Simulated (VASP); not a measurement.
# BAs (P1) in VASP: single point with PBE

Aim: the single point of BAs with PBE.

All numbers are computed with VASP 6.6.1; they aren't measurements. Logs are shortened: lines on timing, memory, paths and dates and some standing lists are left out, and cuts for length are marked.

## 1. The cell of the first run

The typed cell holds 2 atoms: a = 3.378 Å, b = 3.378 Å, c = 3.378 Å, α = 60.00°, β = 60.00°, γ = 60.00°.

## 2. Single point, PBE

File INCAR:

```
SYSTEM = BAs
PREC = Accurate
ENCUT = 500
EDIFF = 1E-6
ISMEAR = -1
SIGMA = 0.1
LREAL = .FALSE.
LASPH = .TRUE.
NELM = 120
ALGO = Normal
ISIF = 2
LWAVE = .FALSE.
LCHARG = .FALSE.
GGA = PE
NBANDS = 11
GGA_COMPAT = .FALSE.
```

File KPOINTS:

```
Automatic mesh
0
G
  5 5 5
  0 0 0
```

File POSCAR:

```
BAs
1.0
    3.3778490000      0.0000000000      0.0000000000
    1.6889245000      2.9253030441      0.0000000000
    1.6889245000      0.9751010147      2.7580021594
B As
1 1
Direct
    0.0173400000      0.9949000000      0.9771400000
    0.2349100000      0.2089900000      0.2523300000
```

Potentials or basis: VASP PAW PBE potentials, release 64 (B, As).

The run is started by

```
$ cat potpaw_PBE.64/B/POTCAR potpaw_PBE.64/As/POTCAR > POTCAR
$ mpirun -np 1 vasp_std > vasp.out
```

OUTCAR:

```text
SYSTEM = BAs
   PREC = Accurate
   ENCUT = 500
   EDIFF = 1E-6
   ISMEAR = -1
   LREAL = .FALSE.
   LASPH = .TRUE.
   NELM = 120
   ISIF = 2
   GGA = PE

 ion  position               nearest neighbor table
   1  0.017  0.995  0.977-   2 1.95   2 2.00   2 2.16   2 2.17
   2  0.235  0.209  0.252-   1 1.95   1 2.00   1 2.16   1 2.17

  LATTYP: Found a face centered cubic cell.
 ALAT       =     4.7769998674

  Lattice vectors:

 A1 = (   3.3778490000,   0.0000000000,   0.0000000000)
 A2 = (   1.6889245000,   2.9253030441,   0.0000000000)
 A3 = (   1.6889245000,   0.9751010147,   2.7580021594)

Analysis of symmetry for initial positions (statically):
=====================================================================
 Subroutine PRICEL returns:
 Original cell was already a primitive cell.

 Routine SETGRP: Setting up the symmetry group for a
 face centered cubic supercell.

 Subroutine GETGRP returns: Found  1 space group operations
 (whereof  1 operations were pure point group operations)
 out of a pool of 48 trial point group operations.

The static configuration has the point symmetry C_1 .

Analysis of symmetry for dynamics (positions and initial velocities):
=====================================================================
 Subroutine PRICEL returns:
 Original cell was already a primitive cell.

 Routine SETGRP: Setting up the symmetry group for a
 face centered cubic supercell.

 Subroutine GETGRP returns: Found  1 space group operations
 (whereof  1 operations were pure point group operations)
 out of a pool of 48 trial point group operations.

The dynamic configuration has the point symmetry C_1 .

 Subroutine INISYM returns: Found  1 space group operations
 (whereof  1 operations are pure point group operations),
 and found     1 'primitive' translations

----------------------------------------------------------------------------------------

                                     Primitive cell

  volume of cell :      27.2525

  direct lattice vectors                    reciprocal lattice vectors
     3.377849000  0.000000000  0.000000000     0.296046389 -0.170922463 -0.120860432
     1.688924500  2.925303044  0.000000000     0.000000000  0.341844925 -0.120860432
     1.688924500  0.975101015  2.758002159     0.000000000  0.000000000  0.362581297

  length of vectors
     3.377849000  3.377849000  3.377849000     0.362581297  0.362581297  0.362581297

  position of ions in fractional coordinates (direct lattice)
     0.017340000  0.994900000  0.977140000
     0.234910000  0.208990000  0.252330000

  ion indices of the primitive-cell ions
   primitive index   ion index
                 1           1
                 2           2

----------------------------------------------------------------------------------------

 KPOINTS: Automatic mesh

Automatic generation of k-mesh.
 Grid dimensions read from file:
 generate k-points for:    5    5    5

 Generating k-lattice:

  Cartesian coordinates                     Fractional coordinates (reciprocal lattice)
     0.059209278 -0.034184493 -0.024172086     0.200000000  0.000000000  0.000000000
     0.000000000  0.068368985 -0.024172086     0.000000000  0.200000000  0.000000000
     0.000000000  0.000000000  0.072516259     0.000000000  0.000000000  0.200000000

  Length of vectors
     0.072516259  0.072516259  0.072516259

  Shift w.r.t. Gamma in fractional coordinates (k-lattice)
     0.000000000  0.000000000  0.000000000

 Subroutine IBZKPT returns following result:
 ===========================================

 Found     63 irreducible k-points:

 Following reciprocal coordinates:
            Coordinates               Weight
  0.000000  0.000000  0.000000      1.000000
  0.200000  0.000000  0.000000      2.000000
  0.000000  0.200000  0.000000      2.000000
  0.000000  0.000000  0.200000      2.000000
  0.200000  0.200000  0.200000      2.000000
  0.400000  0.000000  0.000000      2.000000
[... 16 lines left out ...]
  0.200000  0.400000  0.400000      2.000000
  0.400000  0.000000  0.200000      2.000000
 [... further k-points ...]
   k-points           NKPTS =     63   k-points in BZ     NKDIM =     63   number of bands    NBANDS=     11
   number of dos      NEDOS =    301   number of ions     NIONS =      2
   total plane-waves  NPLWV =  21952
   dimension x,y,z NGX =    28 NGY =   28 NGZ =   28
   dimension x,y,z NGXF=    56 NGYF=   56 NGZF=   56
   ions per type =               1   1
   NGX,Y,Z   is equivalent  to a cutoff of  13.78, 13.78, 13.78 a.u.
   NGXF,Y,Z  is equivalent  to a cutoff of  27.56, 27.56, 27.56 a.u.
 SYSTEM =  BAs
   PREC   = accura    normal or accurate (medium, high low for compatibility)
   ISTART =      0    job   : 0-new  1-cont  2-samecut
   ICHARG =      2    charge: 1-file 2-atom 10-const
   ISPIN  =      1    spin polarized calculation?
   LNONCOLLINEAR =      F non collinear calculations
   LSORBIT =      F    spin-orbit coupling
   LASPH  =      T    aspherical Exc in radial PAW
   ENCUT  =  500.0 eV  36.75 Ry    6.06 a.u.   6.16  6.16  6.16*2*pi/ulx,y,z
   NELM   =    120;   NELMIN=  2; NELMDL= -5     # of ELM steps
   EDIFF  = 0.1E-05   stopping-criterion for ELM
   LREAL  =      F    real-space projection
   EDIFFG = 0.1E-04   stopping-criterion for IOM
   NSW    =      0    number of steps for IOM
   IBRION =     -1    ionic relax: 0-MD 1-quasi-New 2-CG
   NFREE  =      0    steps in history (QN), initial steepest desc. (CG)
   ISIF   =      2    stress and relaxation
   ISYM   =      2    0-nonsym 1-usesym 2-fastsym
   POTIM  = 0.5000    time-step for ionic-motion
   TEBEG  =    0.0;   TEEND  =   0.0 temperature during run
   PSTRESS=    0.0 pullay stress
   NELECT =       8.0000    total number of electrons
   NUPDOWN=      -1.0000    fix difference up-down
   EMIN   =  10.00;   EMAX   =-10.00  energy-range for DOS
   EFERMI =   0.00;   METHOD = LEGACY
   ISMEAR =    -1;   SIGMA  =   0.10  broadening in eV -4-tet -1-fermi 0-gaus
   EFERMI_NEDOS =   21; number of points for ismear=-14 and -15
   IALGO  =     38    algorithm
   IMIX   =      4    mixing-type and parameters
     AMIX     =   0.40;   BMIX     =  1.00
     AMIX_MAG =   1.60;   BMIX_MAG =  1.00
  volume/ion in A,a.u.               =      13.63        91.95
  Fermi-wavevector in a.u.,A,eV,Ry     =   1.088018  2.056057 16.106361  1.183784
  Thomas-Fermi vector in A             =   2.224191
   LORBIT       =      0    0 simple, 1 ext, 2 COOP (PROOUT), +10 PAW based schemes
   GGA     = PE    functional components
   LHFCALC =     F    Hartree Fock is set to
   AEXX    =    0.0000 exact exchange contribution
   IVDW    =     0    specifies the selected vdW correction
   LEPSILON=     F    determine dielectric tensor
   LRPA    =     F    only Hartree local field effects (RPA)
 non-spin polarized calculation
  energy-cutoff  :      500.00
  volume of cell :       27.25
 maximum number of plane-waves:       701
 NGX is ok and might be reduce to    28
   NGX = 13   NGY = 13   NGZ = 13

 number of electron       8.0000000 magnetization

 Free energy of the ion-electron system (eV)
  ---------------------------------------------------
  ext. energy  EPLUGINS =         0.00000000
  ---------------------------------------------------
  free energy    TOTEN  =       -11.12027032 eV

  energy without entropy =      -11.11572552  energy(sigma->0) =      -11.11799792

 E-fermi :   6.9854     XC(G=0): -10.5840

 val. band max:        6.2861091576   @ k =   0.0000   0.0000   0.0000
 cond. band min:       7.0951960576   @ k =   0.4000   0.4000   0.0000
 fundamental gap:      0.8090869000
 Fermi energy:         6.9854043304

 k-point     1 :       0.0000    0.0000    0.0000
  band No.  band energies     occupation
      1      -9.3024      2.00000
      2       4.9579      2.00000
      3       6.2861      1.99817
      4       7.2584      0.12244
      5       8.5498      0.00000
      6       9.2294      0.00000
      7      10.3412      0.00000
      8      10.7955      0.00000
      9      15.6426      0.00000
     10      19.0528      0.00000
     11      19.0926      0.00000

 k-point     2 :       0.2000    0.0000    0.0000
  band No.  band energies     occupation
      1      -8.6662      2.00000
      2       2.6199      2.00000
      3       4.3668      2.00000
      4       5.8295      1.99998
      5       8.9825      0.00000
      6       9.9432      0.00000
      7      11.2955      0.00000
      8      13.2888      0.00000
      9      17.1027      0.00000
     10      17.3826      0.00000
     11      17.8007      0.00000

 k-point     3 :       0.0000    0.2000    0.0000
  band No.  band energies     occupation
      1      -8.6671      2.00000
      2       2.6521      2.00000
      3       4.3738      2.00000
      4       5.7766      1.99999
      5       8.9905      0.00000
      6       9.9500      0.00000
      7      11.2677      0.00000
      8      13.2884      0.00000
      9      17.1290      0.00000
     10      17.4097      0.00000
     11      17.7979      0.00000

 k-point     4 :       0.0000    0.0000    0.2000
  band No.  band energies     occupation
      1      -8.6510      2.00000
      2       2.0174      2.00000
      3       4.8534      2.00000
      4       6.0109      1.99988
      5       9.2919      0.00000
      6       9.8528      0.00000
      7      11.3415      0.00000
      8      13.3027      0.00000
      9      16.7944      0.00000
     10      17.2229      0.00000
     11      17.5638      0.00000

 k-point     5 :       0.2000    0.2000    0.2000
  band No.  band energies     occupation
      1      -8.6461      2.00000
      2       1.8612      2.00000
      3       5.0602      2.00000
      4       5.9180      1.99995
      5       9.4771      0.00000
      6      10.0504      0.00000
      7      11.1025      0.00000
      8      13.2683      0.00000
      9      16.8081      0.00000
     10      17.0829      0.00000
     11      17.4948      0.00000
[... 211 lines left out ...]
 k-point    21 :       0.0000    0.2000    0.4000
  band No.  band energies     occupation
      1      -7.0192      2.00000
      2      -0.7772      2.00000
      3       2.8045      2.00000
      4       3.5005      2.00000
      5       8.4862      0.00000
      6      11.1885      0.00000
      7      13.2670      0.00000
      8      14.0163      0.00000
      9      17.6912      0.00000
     10      20.2473      0.00000
     11      20.6729      0.00000

 k-point    22 :      -0.2000    0.2000   -0.2000
  band No.  band energies     occupation
      1      -7.0932      2.00000
      2       0.0041      2.00000
      3       1.9915      2.00000
      4       3.4966      2.00000
      5       8.6777      0.00000
      6      11.4415      0.00000
      7      12.6814      0.00000
      8      13.2205      0.00000
      9      18.3030      0.00000
     10      20.3121      0.00000
     11      21.7562      0.00000

 k-point    23 :       0.2000    0.4000    0.4000
  band No.  band energies     occupation
      1      -7.0027      2.00000
      2      -0.8958      2.00000
      3       2.9041      2.00000
      4       3.4740      2.00000
      5       8.6778      0.00000
      6      11.1002      0.00000
      7      13.3336      0.00000
      8      13.9300      0.00000
      9      17.6366      0.00000
     10      20.2977      0.00000
     11      20.6213      0.00000

 k-point    24 :       0.4000    0.0000    0.2000
  band No.  band energies     occupation
      1      -7.0860      2.00000
      2      -0.1133      2.00000
      3       2.1323      2.00000
      4       3.5002      2.00000
      5       8.5223      0.00000
      6      11.5643      0.00000
      7      12.6331      0.00000
      8      13.4490      0.00000
      9      18.1532      0.00000
     10      20.2487      0.00000
     11      21.5960      0.00000

 [... further k-points ...]

------------------------ aborting loop because EDIFF is reached ----------------------------------------

  FORCE on cell =-STRESS in cart. coord.  units (eV):
  Direction    XX          YY          ZZ          XY          YZ          ZX
  --------------------------------------------------------------------------------------
  -------------------------------------------------------------------------------------
  Total        1.1381893      0.1578375      1.4307990      0.8133026      0.4727994      0.8001703
  in kB       66.9143709      9.2792989     84.1169500     47.8142185     27.7959660     47.0421663
  external PRESSURE =      53.4368732 kB  Pullay stress =       0.0000000 kB

 VOLUME and BASIS-vectors are now :
 -----------------------------------------------------------------------------
  energy-cutoff  :      500.00
  volume of cell :       27.25
      direct lattice vectors                 reciprocal lattice vectors
     3.377849000  0.000000000  0.000000000     0.296046389 -0.170922463 -0.120860432
     1.688924500  2.925303044  0.000000000     0.000000000  0.341844925 -0.120860432
     1.688924500  0.975101015  2.758002159     0.000000000  0.000000000  0.362581297

 POSITION                                       TOTAL-FORCE (eV/Angst)
 -----------------------------------------------------------------------------------
      3.38920      3.86319      2.69495        -2.202337     -1.327116      0.877467
      1.57263      0.85741      0.69593         2.202337      1.327116     -0.877467
 -----------------------------------------------------------------------------------
    total drift:                               -0.000058     -0.000029      0.000021

  FREE ENERGIE OF THE ION-ELECTRON SYSTEM (eV)
  ---------------------------------------------------
  free  energy   TOTEN  =       -11.1202703236 eV

  energy  without entropy=      -11.1157255163  energy(sigma->0) =      -11.11799792
```

Run time: 9.8 s. Hardware: 1 thread of Intel Xeon Platinum 8559C (Emerald Rapids), shared host; peak memory 0.16 GiB.

What came out:

```yaml
Free_energy: -11.1203 eV
Pressure: 5.3 GPa
Largest_force: 2.717 eV/Å
Band_gap_on_the_k_mesh: zero (band 4 reaches 7.26 eV, above the bottom of band 5 at 7.10 eV)
```

Forces on the atoms (eV/Å):
```
B   -2.202 -1.327  0.877
As   2.202  1.327 -0.877
```

Caveat: the k points lie up to 0.46 Å⁻¹ apart; forces of over 1 eV/Å act on the atoms, so gaps and moduli don't describe the material at rest.
